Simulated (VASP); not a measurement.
# LaSi3Ir: single point with LDA

The system is LaSi3Ir.

```
La Si Ir
1.0
    -2.11589    2.11589    4.87837
     2.11589   -2.11589    4.87837
     2.11589    2.11589   -4.87837
La Si Ir
1 3 1
Direct
  0.99864 0.99864 0.00000
  0.76227 0.26227 0.50000
  0.26227 0.76227 0.50000
  0.41261 0.41261 0.00000
  0.65372 0.65372 0.00000
```

```
Program             : VASP 6.6.1
Task                : single point
Functional          : LDA
Potentials or basis : VASP PAW LDA potentials, release 64 (La, Si, Ir)
Cutoff              : 500 eV
k mesh              : 12 × 12 × 12
Occupations         : gaussian, width 0.1 eV
Spin                : no spin polarisation
```

- Pressure: 0.4 GPa
- Largest force: 0.051 eV/Å
- Band gap on the k mesh: zero (bands 16 and 17 overlap by 1.73 eV)

Forces in eV/Å, atoms in the order of the input:
```
La   0.000  0.000  0.000
Si   0.000  0.000  0.048
Si   0.000  0.000  0.048
Si   0.000  0.000 -0.051
Ir   0.000  0.000 -0.046
```

Levels at points of the mesh, in eV from the Fermi level:
```csv
k point,band 12,band 13,band 14,band 15,band 16,band 17,band 18,band 19,band 20,band 21
"(0.00, 0.00, 0.00)",-3.27,-2.85,-1.72,-1.72,0.10,0.10,1.26,1.94,2.13,2.24
"(0.50, 0.00, 0.00)",-3.28,-2.85,-2.23,-1.45,-0.58,0.00,1.59,2.06,2.27,2.37
"(0.50, 0.50, 0.00)",-3.27,-2.90,-2.80,-2.16,-1.92,1.87,1.98,2.25,2.40,2.41
"(0.50, 0.50, 0.50)",-2.55,-2.55,-2.31,-0.36,0.66,0.66,1.44,1.44,1.94,2.35
```

Run time: 7.8 min on 1 thread of Intel(R) Xeon(R) Processor (Emerald Rapids), on a shared host, peak memory 0.52 GiB.

Caveat: spin-orbit coupling is left out, which moves the levels of the heavy elements.
